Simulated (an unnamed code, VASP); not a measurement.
**One calculation of Sn, two programs**

```
Sn
1.0
    -1.67255    1.72002    2.49174
     1.67255   -1.72002    2.49174
     1.67255    1.72002   -2.49174
Sn
1
Direct
  0.00000 0.00000 0.00000
```

Alike in both runs: task single point; functional LDA; k mesh 22 × 22 × 22; occupations gaussian, width 0.15 eV; no spin polarisation.

```csv
,VASP,unnamed code
version,VASP 6.6.1,unnamed code
potentials or method,"VASP PAW LDA potentials, release 64 (Sn_d)","scalar-relativistic, plane waves, PAW"
plane-wave cutoff (eV),500,420
valence electrons in the cell,14,14
```

|  | VASP | unnamed code | unnamed code less VASP |
| --- | --- | --- | --- |
| gap on the k mesh at the Fermi level (eV) | none | none | - |
| pressure (GPa) | -4.8 | -4.7 | +0.03 |
| traceless stress, the component that is largest in VASP (GPa) | 0.45 | 0.46 | +0.004 |

LDA's correlation is that of Perdew and Zunger in VASP and of Perdew and Wang (1992) in the unnamed code. A gap of «none» marks a metal or a gap that the smearing closes. The unnamed code's warnings: force scf threshold loose, stress scf threshold loose.

How long it took:

|  | VASP | unnamed code |
| --- | --- | --- |
| wall time | not given | 13 s |
| run on | 1 core | 1 thread |
| processor | virtual AMD Turin | Intel Xeon 6975P-C (Granite Rapids) |
| launch command | `mpirun -np 1 vasp_std > vasp.out` | `dft run input.yaml --threads 1 --pin off --max-ram 2560MiB --backend cpu --events-out ev --progress --plain --runs-dir out` |

Each time is that of a single run on a host shared with other jobs, which can slow it. A time includes anything else that the run computed. The unnamed code was a development build. These times show the scale of the cost.
